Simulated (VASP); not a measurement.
# As: single point with r2SCAN

As, a slab with vacuum:

```
As
1.0
     4.80734    0.00000    0.00000
     0.00000    3.61573    0.00000
     0.00000    0.00000   28.27037
As
4
Direct
  0.07574 0.00000 0.37776
  0.42426 0.50000 0.37776
  0.57574 0.50000 0.29432
  0.92426 0.00000 0.29432
```

This cell differs from its parent crystal: uniaxial y strain -0.5%.

* Program: VASP 6.6.1
* Task: single point
* Functional: r2SCAN
* Potentials or basis: VASP PAW PBE potentials, release 64 (As)
* Cutoff: 520 eV
* k mesh: 6 × 8 × 1
* Occupations: gaussian, width 0.01 eV
* Spin: no spin polarisation
* Dipole correction: yes
* Further INCAR settings: ALGO = Normal; EDIFF = 1e-06; NBANDS = 18

```yaml
Largest_force: 0.033 eV/Å
Band_gap_on_the_k_mesh: 1.10 eV
```

Forces on the atoms (eV/Å):
```
As  -0.027  0.000  0.019
As   0.027  0.000  0.019
As  -0.027  0.000 -0.019
As   0.027  0.000 -0.019
```

Levels at points of the mesh, in eV from the valence-band top:
| k point | band 6 | band 7 | band 8 | band 9 | band 10 | band 11 | band 12 | band 13 | band 14 | band 15 |
| --- | --- | --- | --- | --- | --- | --- | --- | --- | --- | --- |
| (0.00, 0.00, 0.00) | -3.83 | -2.74 | -1.50 | -1.12 | 0.00 | 1.10 | 2.47 | 2.89 | 3.51 | 4.83 |
| (0.50, 0.00, 0.00) | -2.76 | -1.83 | -1.83 | -0.74 | -0.74 | 1.94 | 1.94 | 3.47 | 3.47 | 3.56 |
| (0.00, 0.50, 0.00) | -3.93 | -2.44 | -2.44 | -1.78 | -1.78 | 1.54 | 1.54 | 2.30 | 2.30 | 3.68 |
| (0.50, 0.50, 0.00) | -4.60 | -4.11 | -4.11 | -1.26 | -1.26 | 2.88 | 2.88 | 4.48 | 4.48 | 6.26 |

It took 24 min on 1 thread of Intel Xeon 8259CL, on a shared host, peak memory 0.59 GiB.

Caveat: the cell differs from its parent crystal (uniaxial y strain -0.5%); the PAW data sets were made with another functional, which shifts forces and pressure a little.
